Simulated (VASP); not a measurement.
# Sr (Fm-3m) in VASP: notebook, part 2 of 2

VASP 6.6.1.

## 3. Single point, LDA

This run uses another cell than the first one, of 48.59 Å³/atom.

Contents of POSCAR:

```
Sr
1.0
    0.0000000000      2.8963165491      2.8963165491
    2.8963165491      0.0000000000      2.8963165491
    2.8963165491      2.8963165491      0.0000000000
Sr
1
Direct
    0.0000000000      0.0000000000      0.0000000000
```

Contents of INCAR.step1:

```
SYSTEM = Sr
  ALGO = Normal
  EDIFF = 1E-7
  ENCUT = 520
  ISIF = 2
  ISMEAR = -1
  LASPH = .TRUE.
  LCHARG = .TRUE.
  LREAL = .FALSE.
  LWAVE = .FALSE.
  NBANDS = 11
  NELM = 60
  PREC = Accurate
  SIGMA = 0.05
```

Contents of KPOINTS.step1:

```
k-points
0
G
  13 13 13
  0 0 0
```

Contents of INCAR.step2:

```
SYSTEM = Sr
  ALGO = Normal
  EDIFF = 1E-7
  ENCUT = 520
  ICHARG = 11
  ISIF = 2
  ISMEAR = -5
  LASPH = .TRUE.
  LCHARG = .FALSE.
  LORBIT = 10
  LREAL = .FALSE.
  LWAVE = .FALSE.
  NEDOS = 2001
  NELM = 60
  PREC = Accurate
  SIGMA = 0.05
```

Contents of KPOINTS.step2:

```
k-points
0
G
  20 20 20
  0 0 0
```

Potentials or basis: VASP PAW LDA potentials, release 64 (Sr_sv).

Started as:

```
> cat potpaw_LDA.64/Sr_sv/POTCAR > POTCAR
> cp INCAR.step1 INCAR
> cp KPOINTS.step1 KPOINTS
> mpirun -np 1 vasp_std > vasp.out
> cp INCAR.step2 INCAR
> cp KPOINTS.step2 KPOINTS
> mpirun -np 1 vasp_std > vasp.out
```

OUTCAR:

```text
SYSTEM = Sr
   EDIFF = 1E-7
   ENCUT = 520
   ICHARG = 11
   ISIF = 2
   ISMEAR = -5
   LASPH = .TRUE.
   LORBIT = 10
   LREAL = .FALSE.
   NELM = 60
   PREC = Accurate

 ion  position               nearest neighbor table
   1  0.000  0.000  0.000-

  LATTYP: Found a face centered cubic cell.
 ALAT       =     5.7926330982

  Lattice vectors:

 A1 = (   0.0000000000,   2.8963165491,   2.8963165491)
 A2 = (   2.8963165491,   0.0000000000,   2.8963165491)
 A3 = (   2.8963165491,   2.8963165491,   0.0000000000)

Analysis of symmetry for initial positions (statically):
=====================================================================
 Subroutine PRICEL returns:
 Original cell was already a primitive cell.

 Routine SETGRP: Setting up the symmetry group for a
 face centered cubic supercell.

 Subroutine GETGRP returns: Found 48 space group operations
 (whereof 48 operations were pure point group operations)
 out of a pool of 48 trial point group operations.

The static configuration has the point symmetry O_h .

Analysis of symmetry for dynamics (positions and initial velocities):
[... 168 lines left out ...]
      2     -16.3199      2.00000
      3     -16.3199      2.00000
      4     -16.3199      2.00000
      5      -1.9856      2.00000
      6       4.2306      0.00000
      7       4.2306      0.00000
      8       4.2306      0.00000
      9       5.8963      0.00000
[... 265 lines left out ...]
 k-point    24 :      -0.3500    0.0500    0.0000
  band No.  band energies     occupation
      1     -34.3454      2.00000
      2     -16.5795      2.00000
      3     -16.3630      2.00000
      4     -16.3528      2.00000
      5       0.0302      2.00000
      6       2.5228      0.00000
      7       4.1163      0.00000
      8       4.2272      0.00000
      9       6.3263      0.00000

 [... further k-points ...]

------------------------ aborting loop because EDIFF is reached ----------------------------------------

  FORCE on cell =-STRESS in cart. coord.  units (eV):
  Direction    XX          YY          ZZ          XY          YZ          ZX
  --------------------------------------------------------------------------------------
  -------------------------------------------------------------------------------------
  Total       -0.0228367     -0.0228367     -0.0228367      0.0000000      0.0000000      0.0000000
  in kB       -0.7529680     -0.7529680     -0.7529680      0.0000000      0.0000000      0.0000000
  external PRESSURE =      -0.7529680 kB  Pullay stress =       0.0000000 kB

 VOLUME and BASIS-vectors are now :
 -----------------------------------------------------------------------------
  energy-cutoff  :      520.00
  volume of cell :       48.59
      direct lattice vectors                 reciprocal lattice vectors
     0.000000000  2.896316549  2.896316549    -0.172633064  0.172633064  0.172633064
     2.896316549  0.000000000  2.896316549     0.172633064 -0.172633064  0.172633064
     2.896316549  2.896316549  0.000000000     0.172633064  0.172633064 -0.172633064

 POSITION                                       TOTAL-FORCE (eV/Angst)
 -----------------------------------------------------------------------------------
      0.00000      0.00000      0.00000         0.000000      0.000000      0.000000
 -----------------------------------------------------------------------------------
    total drift:                               -0.000000     -0.000000     -0.000000

  FREE ENERGIE OF THE ION-ELECTRON SYSTEM (eV)
  ---------------------------------------------------
  free  energy   TOTEN  =        -1.8980571020 eV

  energy  without entropy=       -1.8980571020  energy(sigma->0) =       -1.89805710

 total charge

# of ion       s       p       d       tot
------------------------------------------
    1        2.075   5.698   0.168   7.941
```

OUTCAR.step1:

```text
SYSTEM = Sr
   EDIFF = 1E-7
   ENCUT = 520
   ISIF = 2
   ISMEAR = -1
   LASPH = .TRUE.
   LREAL = .FALSE.
[... 551 lines left out ...]
 -----------------------------------------------------------------------------------
      0.00000      0.00000      0.00000        -0.000000     -0.000000     -0.000000
 -----------------------------------------------------------------------------------
    total drift:                               -0.000000     -0.000000     -0.000000

  FREE ENERGIE OF THE ION-ELECTRON SYSTEM (eV)
  ---------------------------------------------------
  free  energy   TOTEN  =        -1.9015459155 eV

  energy  without entropy=       -1.8930804343  energy(sigma->0) =       -1.89731317
```

OSZICAR.step1:

```text
N       E                     dE             d eps       ncg     rms          rms(c)
DAV:   1     0.366113026114E+02    0.36611E+02   -0.49184E+03  1848   0.802E+02
DAV:   2    -0.341968534974E+00   -0.36953E+02   -0.36359E+02  2176   0.159E+02
DAV:   3    -0.184408205158E+01   -0.15021E+01   -0.14867E+01  2669   0.238E+01
DAV:   4    -0.190832914070E+01   -0.64247E-01   -0.64101E-01  2443   0.435E+00
DAV:   5    -0.190947053310E+01   -0.11414E-02   -0.11413E-02  2604   0.481E-01    0.121E+01
DAV:   6    -0.190467961084E+01    0.47909E-02   -0.56255E-03  2184   0.887E-01    0.686E+00
DAV:   7    -0.190158116295E+01    0.30984E-02   -0.10406E-02  2597   0.112E+00    0.247E-01
DAV:   8    -0.190152834850E+01    0.52814E-04   -0.62518E-04  2589   0.146E-01    0.574E-02
DAV:   9    -0.190154476481E+01   -0.16416E-04   -0.47011E-05  2648   0.406E-02    0.219E-02
DAV:  10    -0.190154566314E+01   -0.89833E-06   -0.43755E-06  2479   0.173E-02    0.104E-02
DAV:  11    -0.190154591857E+01   -0.25543E-06   -0.19345E-07  2167   0.389E-03    0.317E-03
DAV:  12    -0.190154591553E+01    0.30418E-08   -0.65314E-08  1634   0.119E-03
   1 F= -.19015459E+01 E0= -.18973132E+01  d E =-.846548E-02
```

It took 97 s on 1 thread of Oxide Virtual Turin-like, shared host; peak memory 0.2 GiB.

What came out:

* Valence electrons inside the program's atomic spheres: Sr 7.94
